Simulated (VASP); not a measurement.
Wanted: the native input for a VASP 6.6.1 run.

- Task: relaxation of cell and atoms
- Functional: PBE
- Potentials or basis: VASP PAW PBE potentials, release 64 (Sm_3, Ta_pv, Cl), 4f in core
- Cutoff: 500 eV
- k mesh: 6 × 6 × 6
- Occupations: gaussian, width 0.1 eV
- Spin: no spin polarisation
- Dipole correction: no
- Further INCAR settings: ALGO = Normal; EDIFF = 1e-07; IBRION = 2; EDIFFG = -0.001; NSW = 80; ISIF = 3

The structure of SmTa3Cl2 lies in POSCAR:

```
SmTa3Cl2
1.0
    4.8675969547      0.0000000000      0.0000000000
   -2.4337984773      4.2154626181      0.0000000000
    0.0000000000      0.0000000000      6.5126184863
Sm Ta Cl
1 3 2
Direct
    0.0000000000      0.0000000000      0.0000000000
    0.3333333333      0.6666666667      0.5559309575
    0.6666666667      0.3333333333      0.4440690425
    0.0000000000      0.0000000000      0.5000000000
    0.3333333333      0.6666666667     -0.0675634412
    0.6666666667      0.3333333333      1.0675634412
```

One way to write it, as run:

INCAR

```
PREC = Accurate
ENCUT = 500
EDIFF = 1E-7
ISMEAR = 0
SIGMA = 0.1
LREAL = False
LASPH = True
NELM = 200
ALGO = Normal
ISIF = 3
LWAVE = False
LCHARG = False
GGA = PE
IBRION = 2
NSW = 80
EDIFFG = -0.001
GGA_COMPAT = False
NELMIN = 4
LMAXMIX = 6
```

KPOINTS

```
regular mesh
0
Gamma
  6 6 6
```

Potentials or basis: VASP PAW PBE potentials, release 64 (Sm_3, Ta_pv, Cl), 4f in core.

Launch:

```bash
$ cat potpaw_PBE.64/Sm_3/POTCAR potpaw_PBE.64/Ta_pv/POTCAR potpaw_PBE.64/Cl/POTCAR > POTCAR
$ mpirun -np 1 vasp_std > vasp.out
```

Results of the run:

* Relaxed volume: 22.28 Å³/atom
* Relaxed cell: a = 4.868 Å, b = 4.868 Å, c = 6.511 Å, α = 90.00°, β = 90.00°, γ = 120.00°
* Space group after relaxing (to 0.1 Å): P-3m1 (No. 164)
* Energy gained by relaxing: 0.0 meV/atom
* Ionic steps: 8
* Pressure after relaxing: 0.0 GPa
* Band gap on the k mesh: zero (bands 29 and 30 overlap by 0.98 eV)

Caveat: spin-orbit coupling is left out, which moves the levels of the heavy elements; the 4f electrons are frozen in the core, so they carry no moment and show no levels; the run has no spin polarisation.

It took 11 min on 1 thread of Intel(R) Xeon(R) Platinum 8259CL CPU @ 2.50GHz (Skylake/Cascade Lake) (shared host), peak memory 0.34 GiB.
